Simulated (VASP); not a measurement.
Pd:

```
Pd
1.0
     0.00000    1.94650    1.94650
     1.94650    0.00000    1.94650
     1.94650    1.94650    0.00000
Pd
1
Cartesian
  0.0000 0.0000 0.0000
```

* Program: VASP 6.6.1
* Task: relaxation of cell and atoms
* Functional: LDA
* Potentials or basis: VASP PAW LDA potentials, release 64 (Pd)
* Cutoff: 500 eV
* k mesh: 11 × 11 × 11
* Occupations: fermi-dirac, width 0.05 eV
* Spin: no spin polarisation

At the start: pressure -7.7 GPa; volume 14.75 Å³/atom.

Q: Where does the relaxation end?

A: Over 3 steps the energy falls by 13.8 meV/atom and the volume is 14.21 Å³/atom (-3.7 %); space group Fm-3m (No. 225, to 0.1 Å) before and after.

The path:
```csv
step,energy change (eV),largest force (eV/Å),pressure (GPa),volume (Å³)
1,0.0000,0.0000,-7.70,14.75
2,0.0333,0.0000,17.78,13.29
3,-0.0138,0.0000,-0.17,14.21
```

Final structure:
```yaml
crystal:
  lattice:
    - [0.00000, 1.92243, 1.92243]
    - [1.92243, 0.00000, 1.92243]
    - [1.92243, 1.92243, 0.00000]
  atoms:
    - { symbol: Pd, position: [0.00000, 0.00000, 0.00000] }
```

The LDA cell relaxation behind this took 9.8 s on one MPI rank of Intel Xeon 8481C. Launch command: `mpirun -np 1 vasp_std > vasp.out`. The host was shared, so the time is rough.
